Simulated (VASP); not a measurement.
# Li4TmGe (R-3m) in VASP: notebook

Runs on Li4TmGe. Level: PBE. Tasks: single point.

Program: VASP 6.6.1. These are calculated values, not measurements. Logs are shortened: lines on timing, memory, paths and dates and some standing lists are left out, and cuts for length are marked.

**1. The cell of the first run**

It takes space group R-3m (No. 166, trigonal). The conventional cell has a = 4.776 Å, b = 4.776 Å, c = 17.586 Å, α = 90.00°, β = 90.00°, γ = 120.00°. Li (site symmetry 3m) has 7 Li at 2.82 to 3.22 Å and 3 Ge at 2.84 Å and 4 Tm at 3.55 to 3.62 Å within 3.7 Å. Li (site symmetry 3m) has 1 Ge at 2.35 Å and 3 Tm at 2.82 Å and 7 Li at 2.82 to 3.22 Å within 3.3 Å. Within 3.7 Å of Tm (site symmetry -3m) lie 14 Li at 2.82 to 3.62 Å. Within 3.1 Å of Ge (site symmetry -3m) lie 8 Li at 2.35 to 2.84 Å.

The cell was built from a structure type or drawn by symmetry, and may not be a known phase.

**2. Single point, PBE**

The input, INCAR:

```
SYSTEM = Li4TmGe
PREC = Accurate
ENCUT = 750
EDIFF = 1E-6
ISMEAR = 0
SIGMA = 0.2
LREAL = .FALSE.
LASPH = .TRUE.
NELM = 200
ALGO = Normal
ISIF = 2
LWAVE = .FALSE.
LCHARG = .TRUE.
GGA = PE
LELF = .TRUE.
LVHAR = .TRUE.
NBANDS = 26
GGA_COMPAT = .FALSE.
LMAXMIX = 6
```

The input, KPOINTS:

```
regular mesh
0
G
  4 4 4
  0 0 0
```

The input, POSCAR:

```
Li4TmGe
1.0
    2.3881759161      1.3788140080      5.8618692812
   -2.3881759161      1.3788140080      5.8618692812
    0.0000000000     -2.7576280160      5.8618692812
Li Tm Ge
4 1 1
Direct
    0.7058588224      0.7058588224      0.7058588224
    0.1337391583      0.1337391583      0.1337391583
    0.8662608417      0.8662608417      0.8662608417
    0.2941411776      0.2941411776      0.2941411776
    0.5000000000      0.5000000000      0.5000000000
    0.0000000000      0.0000000000      0.0000000000
```

Potentials or basis: VASP PAW PBE potentials, release 64 (Li_sv, Tm_3, Ge_d), 4f in core.

On the command line:

```
> cat potpaw_PBE.64/Li_sv/POTCAR potpaw_PBE.64/Tm_3/POTCAR potpaw_PBE.64/Ge_d/POTCAR > POTCAR
> mpirun -np 1 vasp_std > vasp.out
```

OUTCAR:

```text
SYSTEM = Li4TmGe
   PREC = Accurate
   ENCUT = 750
   EDIFF = 1E-6
   ISMEAR = 0
   LREAL = .FALSE.
   LASPH = .TRUE.
   NELM = 200
   ISIF = 2
   GGA = PE

 ion  position               nearest neighbor table
   1  0.706  0.706  0.706-
   2  0.134  0.134  0.134-   6 2.35   5 2.82   5 2.82   5 2.82
   3  0.866  0.866  0.866-   6 2.35   5 2.82   5 2.82   5 2.82
   4  0.294  0.294  0.294-
   5  0.500  0.500  0.500-   2 2.82   3 2.82   2 2.82   2 2.82   3 2.82   3 2.82
   6  0.000  0.000  0.000-   2 2.35   3 2.35

  LATTYP: Found a trigonal (rhomboedric) cell.
 ALAT       =     6.4781188431
 COS(alpha) =     0.7281903932

  Lattice vectors:

 A1 = (   2.3881759161,   1.3788140080,   5.8618692812)
 A2 = (  -2.3881759161,   1.3788140080,   5.8618692812)
 A3 = (   0.0000000000,  -2.7576280160,   5.8618692812)

Analysis of symmetry for initial positions (statically):
=====================================================================
 Subroutine PRICEL returns:
 Original cell was already a primitive cell.

 Routine SETGRP: Setting up the symmetry group for a
 trigonal (rhombohedral) supercell.

 Subroutine GETGRP returns: Found 12 space group operations
 (whereof 12 operations were pure point group operations)
 out of a pool of 12 trial point group operations.

The static configuration has the point symmetry D_3d.

Analysis of symmetry for dynamics (positions and initial velocities):
=====================================================================
 Subroutine PRICEL returns:
 Original cell was already a primitive cell.

 Routine SETGRP: Setting up the symmetry group for a
 trigonal (rhombohedral) supercell.

 Subroutine GETGRP returns: Found 12 space group operations
 (whereof 12 operations were pure point group operations)
 out of a pool of 12 trial point group operations.

The dynamic configuration has the point symmetry D_3d.

 Subroutine INISYM returns: Found 12 space group operations
 (whereof 12 operations are pure point group operations),
 and found     1 'primitive' translations

----------------------------------------------------------------------------------------

                                     Primitive cell

  volume of cell :     115.8136

  direct lattice vectors                    reciprocal lattice vectors
     2.388175916  1.378814008  5.861869281     0.209364811  0.120876830  0.056864682
    -2.388175916  1.378814008  5.861869281    -0.209364811  0.120876830  0.056864682
     0.000000000 -2.757628016  5.861869281     0.000000000 -0.241753660  0.056864682

  length of vectors
     6.478118843  6.478118843  6.478118843     0.248351413  0.248351413  0.248351413

  position of ions in fractional coordinates (direct lattice)
     0.705858822  0.705858822  0.705858822
     0.133739158  0.133739158  0.133739158
     0.866260842  0.866260842  0.866260842
     0.294141178  0.294141178  0.294141178
     0.500000000  0.500000000  0.500000000
     0.000000000  0.000000000  0.000000000

  ion indices of the primitive-cell ions
   primitive index   ion index
                 1           1
                 2           2
                 3           3
                 4           4
                 5           5
                 6           6

----------------------------------------------------------------------------------------

 KPOINTS: regular mesh

Automatic generation of k-mesh.
 Grid dimensions read from file:
 generate k-points for:    4    4    4

 Generating k-lattice:

  Cartesian coordinates                     Fractional coordinates (reciprocal lattice)
     0.052341203  0.030219208  0.014216171     0.250000000 -0.000000000  0.000000000
    -0.052341203  0.030219208  0.014216171    -0.000000000  0.250000000  0.000000000
     0.000000000 -0.060438415  0.014216171     0.000000000  0.000000000  0.250000000

  Length of vectors
     0.062087853  0.062087853  0.062087853

  Shift w.r.t. Gamma in fractional coordinates (k-lattice)
     0.000000000  0.000000000  0.000000000

 Subroutine IBZKPT returns following result:
 ===========================================

 Found     13 irreducible k-points:

 Following reciprocal coordinates:
            Coordinates               Weight
  0.000000  0.000000  0.000000      1.000000
  0.250000 -0.000000  0.000000      6.000000
  0.500000 -0.000000  0.000000      3.000000
  0.250000  0.250000  0.000000      6.000000
  0.500000  0.250000  0.000000     12.000000
 -0.250000  0.250000  0.000000      6.000000
  0.500000  0.500000  0.000000      3.000000
  0.250000  0.250000  0.250000      2.000000
  0.500000  0.250000  0.250000      6.000000
 -0.250000  0.250000  0.250000      6.000000
  0.500000  0.500000  0.250000      6.000000
 -0.250000  0.500000  0.250000      6.000000
  0.500000  0.500000  0.500000      1.000000
   k-points           NKPTS =     13   k-points in BZ     NKDIM =     13   number of bands    NBANDS=     26
   number of dos      NEDOS =    301   number of ions     NIONS =      6
   total plane-waves  NPLWV = 216000
   dimension x,y,z NGX =    60 NGY =   60 NGZ =   60
   dimension x,y,z NGXF=   120 NGYF=  120 NGZF=  120
   ions per type =               4   1   1
   NGX,Y,Z   is equivalent  to a cutoff of  15.40, 15.40, 15.40 a.u.
   NGXF,Y,Z  is equivalent  to a cutoff of  30.80, 30.80, 30.80 a.u.
 SYSTEM =  Li4TmGe
   PREC   = accura    normal or accurate (medium, high low for compatibility)
   ISTART =      0    job   : 0-new  1-cont  2-samecut
   ICHARG =      2    charge: 1-file 2-atom 10-const
   ISPIN  =      1    spin polarized calculation?
   LNONCOLLINEAR =      F non collinear calculations
   LSORBIT =      F    spin-orbit coupling
   LASPH  =      T    aspherical Exc in radial PAW
   ENCUT  =  750.0 eV  55.12 Ry    7.42 a.u.  14.47 14.47 14.47*2*pi/ulx,y,z
   NELM   =    200;   NELMIN=  2; NELMDL= -5     # of ELM steps
   EDIFF  = 0.1E-05   stopping-criterion for ELM
   LREAL  =      F    real-space projection
   EDIFFG = 0.1E-04   stopping-criterion for IOM
   NSW    =      0    number of steps for IOM
   IBRION =     -1    ionic relax: 0-MD 1-quasi-New 2-CG
   NFREE  =      0    steps in history (QN), initial steepest desc. (CG)
   ISIF   =      2    stress and relaxation
   ISYM   =      2    0-nonsym 1-usesym 2-fastsym
   POTIM  = 0.5000    time-step for ionic-motion
   TEBEG  =    0.0;   TEEND  =   0.0 temperature during run
   PSTRESS=    0.0 pullay stress
   NELECT =      35.0000    total number of electrons
   NUPDOWN=      -1.0000    fix difference up-down
   EMIN   =  10.00;   EMAX   =-10.00  energy-range for DOS
   EFERMI =   0.00;   METHOD = LEGACY
   ISMEAR =     0;   SIGMA  =   0.20  broadening in eV -4-tet -1-fermi 0-gaus
   EFERMI_NEDOS =   21; number of points for ismear=-14 and -15
   IALGO  =     38    algorithm
   IMIX   =      4    mixing-type and parameters
     AMIX     =   0.40;   BMIX     =  1.00
     AMIX_MAG =   1.60;   BMIX_MAG =  1.00
  volume/ion in A,a.u.               =      19.30       130.26
  Fermi-wavevector in a.u.,A,eV,Ry     =   1.098612  2.076076 16.421532  1.206949
  Thomas-Fermi vector in A             =   2.234993
   LORBIT       =      0    0 simple, 1 ext, 2 COOP (PROOUT), +10 PAW based schemes
   GGA     = PE    functional components
   LHFCALC =     F    Hartree Fock is set to
   AEXX    =    0.0000 exact exchange contribution
   IVDW    =     0    specifies the selected vdW correction
   LEPSILON=     F    determine dielectric tensor
   LRPA    =     F    only Hartree local field effects (RPA)
 non-spin polarized calculation
 Gauss-broadening in eV      SIGMA  =   0.20
  energy-cutoff  :      750.00
  volume of cell :      115.81
 maximum number of plane-waves:      5462
 NGX is ok and might be reduce to    60
   NGX = 29   NGY = 29   NGZ = 29

 number of electron      35.0000002 magnetization

 Free energy of the ion-electron system (eV)
  ---------------------------------------------------
  ext. energy  EPLUGINS =         0.00000000
  ---------------------------------------------------
  free energy    TOTEN  =       -16.26274140 eV

  energy without entropy =      -16.19844189  energy(sigma->0) =      -16.23059164

 E-fermi :   2.1858     XC(G=0):  -8.7419

 val. band max:        2.1295447750   @ k =   0.5000   0.2500   0.0000
 cond. band min:       2.2798620446   @ k =  -0.2500   0.2500   0.0000
 fundamental gap:      0.1503172696
 Fermi energy:         2.1858374064

 k-point     1 :       0.0000    0.0000    0.0000
  band No.  band energies     occupation
      1     -43.5757      2.00000
      2     -43.5670      2.00000
      3     -43.2962      2.00000
      4     -43.2829      2.00000
      5     -24.1262      2.00000
      6     -24.0417      2.00000
[... 18 lines left out ...]
     25       7.3975      0.00000
     26       7.4874      0.00000

 k-point     2 :       0.2500   -0.0000    0.0000
  band No.  band energies     occupation
      1     -43.5746      2.00000
      2     -43.5681      2.00000
      3     -43.2947      2.00000
      4     -43.2846      2.00000
      5     -24.1258      2.00000
      6     -24.0464      2.00000
[... 18 lines left out ...]
     25       6.1857      0.00000
     26       7.3260      0.00000

 k-point     3 :       0.5000   -0.0000    0.0000
  band No.  band energies     occupation
      1     -43.5727      2.00000
      2     -43.5699      2.00000
      3     -43.2922      2.00000
      4     -43.2873      2.00000
      5     -24.1253      2.00000
      6     -24.0512      2.00000
[... 18 lines left out ...]
     25       5.4752      0.00000
     26       6.8943      0.00000

 k-point     4 :       0.2500    0.2500    0.0000
  band No.  band energies     occupation
      1     -43.5745      2.00000
      2     -43.5681      2.00000
      3     -43.2947      2.00000
      4     -43.2847      2.00000
      5     -24.1258      2.00000
      6     -24.0464      2.00000
[... 18 lines left out ...]
     25       6.5602      0.00000
     26       7.6511      0.00000

 k-point     5 :       0.5000    0.2500    0.0000
  band No.  band energies     occupation
      1     -43.5727      2.00000
      2     -43.5699      2.00000
      3     -43.2920      2.00000
      4     -43.2875      2.00000
      5     -24.1253      2.00000
      6     -24.0498      2.00000
[... 18 lines left out ...]
     25       6.7519      0.00000
     26       7.6466      0.00000

 k-point     6 :      -0.2500    0.2500    0.0000
  band No.  band energies     occupation
      1     -43.5727      2.00000
      2     -43.5699      2.00000
      3     -43.2921      2.00000
      4     -43.2874      2.00000
      5     -24.1253      2.00000
      6     -24.0499      2.00000
[... 18 lines left out ...]
     25       6.6809      0.00000
     26       7.9062      0.00000

 k-point     7 :       0.5000    0.5000    0.0000
  band No.  band energies     occupation
      1     -43.5727      2.00000
      2     -43.5699      2.00000
      3     -43.2920      2.00000
      4     -43.2875      2.00000
      5     -24.1253      2.00000
      6     -24.0512      2.00000
[... 18 lines left out ...]
     25       7.5180      0.00000
     26       8.3831      0.00000

 k-point     8 :       0.2500    0.2500    0.2500
  band No.  band energies     occupation
      1     -43.5756      2.00000
      2     -43.5671      2.00000
      3     -43.2961      2.00000
      4     -43.2830      2.00000
      5     -24.1263      2.00000
      6     -24.0417      2.00000
[... 18 lines left out ...]
     25       6.1996      0.00000
     26       6.5257      0.00000

 k-point     9 :       0.5000    0.2500    0.2500
  band No.  band energies     occupation
      1     -43.5745      2.00000
      2     -43.5682      2.00000
      3     -43.2946      2.00000
      4     -43.2847      2.00000
      5     -24.1258      2.00000
      6     -24.0464      2.00000
[... 18 lines left out ...]
     25       5.9977      0.00000
     26       6.9032      0.00000

 k-point    10 :      -0.2500    0.2500    0.2500
  band No.  band energies     occupation
      1     -43.5727      2.00000
      2     -43.5699      2.00000
      3     -43.2921      2.00000
      4     -43.2874      2.00000
      5     -24.1253      2.00000
      6     -24.0512      2.00000
[... 18 lines left out ...]
     25       6.4599      0.00000
     26       7.5574      0.00000

 k-point    11 :       0.5000    0.5000    0.2500
  band No.  band energies     occupation
      1     -43.5745      2.00000
      2     -43.5682      2.00000
      3     -43.2946      2.00000
      4     -43.2848      2.00000
      5     -24.1259      2.00000
      6     -24.0464      2.00000
[... 18 lines left out ...]
     25       6.6319      0.00000
     26       7.0589      0.00000

 k-point    12 :      -0.2500    0.5000    0.2500
  band No.  band energies     occupation
      1     -43.5727      2.00000
      2     -43.5699      2.00000
      3     -43.2920      2.00000
      4     -43.2876      2.00000
      5     -24.1253      2.00000
      6     -24.0498      2.00000
[... 18 lines left out ...]
     25       7.1568      0.00000
     26       7.7330      0.00000

 k-point    13 :       0.5000    0.5000    0.5000
  band No.  band energies     occupation
      1     -43.5756      2.00000
      2     -43.5672      2.00000
      3     -43.2961      2.00000
      4     -43.2831      2.00000
      5     -24.1264      2.00000
      6     -24.0417      2.00000
[... 18 lines left out ...]
     25       5.4489      0.00000
     26       5.9033      0.00000

------------------------ aborting loop because EDIFF is reached ----------------------------------------

  FORCE on cell =-STRESS in cart. coord.  units (eV):
  Direction    XX          YY          ZZ          XY          YZ          ZX
  --------------------------------------------------------------------------------------
  -------------------------------------------------------------------------------------
  Total        0.2002923      0.2002923     -0.2095470      0.0000000      0.0000000      0.0000000
  in kB        2.7708653      2.7708653     -2.8988958      0.0000000      0.0000000      0.0000000
  external PRESSURE =       0.8809450 kB  Pullay stress =       0.0000000 kB

 VOLUME and BASIS-vectors are now :
 -----------------------------------------------------------------------------
  energy-cutoff  :      750.00
  volume of cell :      115.81
      direct lattice vectors                 reciprocal lattice vectors
     2.388175916  1.378814008  5.861869281     0.209364811  0.120876830  0.056864682
    -2.388175916  1.378814008  5.861869281    -0.209364811  0.120876830  0.056864682
     0.000000000 -2.757628016  5.861869281     0.000000000 -0.241753660  0.056864682

 POSITION                                       TOTAL-FORCE (eV/Angst)
 -----------------------------------------------------------------------------------
      0.00000      0.00000     12.41296         0.000000      0.000000     -0.021818
      0.00000      0.00000      2.35188         0.000000      0.000000      0.007382
      0.00000      0.00000     15.23372         0.000000      0.000000     -0.007382
      0.00000      0.00000      5.17265         0.000000     -0.000000      0.021818
      0.00000      0.00000      8.79280         0.000000      0.000000     -0.000000
      0.00000      0.00000      0.00000         0.000000      0.000000     -0.000000
 -----------------------------------------------------------------------------------
    total drift:                               -0.000000     -0.000000      0.000000

  FREE ENERGIE OF THE ION-ELECTRON SYSTEM (eV)
  ---------------------------------------------------
  free  energy   TOTEN  =       -16.2627414000 eV

  energy  without entropy=      -16.1984418890  energy(sigma->0) =      -16.23059164
```

Wall time 2.1 min (1 thread of AMD EPYC 9R45 (Zen 5), shared host); peak memory 0.47 GiB.

What came out:

```yaml
Free_energy: -16.2627 eV
Pressure: 0.1 GPa
Largest_force: 0.022 eV/Å
Band_gap_on_the_k_mesh: zero (an odd number of electrons rules out a gap without spin polarisation)
```

Forces in eV/Å, atoms in the order of the input:
```
Li   0.000  0.000 -0.022
Li   0.000  0.000  0.007
Li   0.000  0.000 -0.007
Li   0.000  0.000  0.022
Tm   0.000  0.000  0.000
Ge   0.000  0.000  0.000
```

Stress tensor (GPa, compression positive):
```
 0.28  0.00  0.00
 0.00  0.28  0.00
 0.00  0.00 -0.29
```

Caveat: the k points lie up to 0.39 Å⁻¹ apart, too coarse for converged energies and pressures of a metal; spin-orbit coupling is left out, which moves the levels of the heavy elements; the 4f electrons are frozen in the core, so they carry no moment and show no levels. Spin polarisation is off, so any magnetic state and its effect on volume and gap are missing.

**3. Single point, PBE**

This run uses another cell than the first one, of 19.40 Å³/atom.

The input, INCAR:

```
PREC     = Accurate       # precision mode
ENCUT    = 750            # plane-wave cutoff, eV
EDIFF    = 1E-6           # SCF threshold, eV
ISMEAR   = 0              # smearing method
SIGMA    = 0.2            # smearing width, eV
LREAL    = False          # projectors in reciprocal space
LASPH    = True           # aspherical terms in the spheres
NELM     = 200            # most SCF steps
ALGO     = Normal         # electronic algorithm
ISIF     = 2              # what is computed and relaxed
LWAVE    = False          # write WAVECAR
LCHARG   = True           # write CHGCAR
GGA      = PE             # functional
LELF     = True           # ELF
LVHAR    = True         
NBANDS   = 26             # bands
GGA_COMPAT= False        
LMAXMIX  = 6              # l up to which the mixer works
```

The input, KPOINTS:

```
regular mesh
0
Gamma
  5 5 5
```

The input, POSCAR:

```
Li4TmGe
1.0
    2.4069507050      1.3896536391      5.8014253388
   -2.4069507050      1.3896536391      5.8014253388
    0.0000000000     -2.7793072733      5.8014253399
Li Tm Ge
4 1 1
Direct
    0.6351564441      0.6351564441      0.6351564441
    0.2047525281      0.2047525281      0.2047525281
    0.7952474719      0.7952474719      0.7952474719
    0.3648435559      0.3648435559      0.3648435559
    0.0000000000      0.0000000000      0.0000000000
    0.5000000000      0.5000000000      0.5000000000
```

Potentials or basis: VASP PAW PBE potentials, release 64 (Li_sv, Tm_3, Ge_d), 4f in core.

On the command line:

```
> cat potpaw_PBE.64/Li_sv/POTCAR potpaw_PBE.64/Tm_3/POTCAR potpaw_PBE.64/Ge_d/POTCAR > POTCAR
> mpirun -np 1 vasp_std > vasp.out
```

Run time: 2 min. Hardware: 1 thread of Intel Xeon 6975P-C (Granite Rapids), shared host; peak memory 0.52 GiB.

Results (log left out):

- Free energy: -16.2774 eV
- Pressure: 0.0 GPa
- Largest force: 0.011 eV/Å
- Band gap on the k mesh: zero (an odd number of electrons rules out a gap without spin polarisation)

Forces on the atoms (eV/Å):
```
Li   0.000  0.000  0.002
Li   0.000  0.000 -0.011
Li   0.000  0.000  0.011
Li   0.000  0.000 -0.002
Tm   0.000  0.000  0.000
Ge   0.000  0.000  0.000
```

Levels at points of the mesh, in eV from the Fermi level:
```csv
k point,band 14,band 15,band 16,band 17,band 18,band 19,band 20,band 21
"(0.00, 0.00, 0.00)",-2.73,-1.95,-0.17,-0.17,0.22,0.22,0.97,1.41
```

Caveat: spin-orbit coupling is left out, which moves the levels of the heavy elements; the 4f electrons are frozen in the core, so they carry no moment and show no levels. Spin polarisation is off, so any magnetic state and its effect on volume and gap are missing.
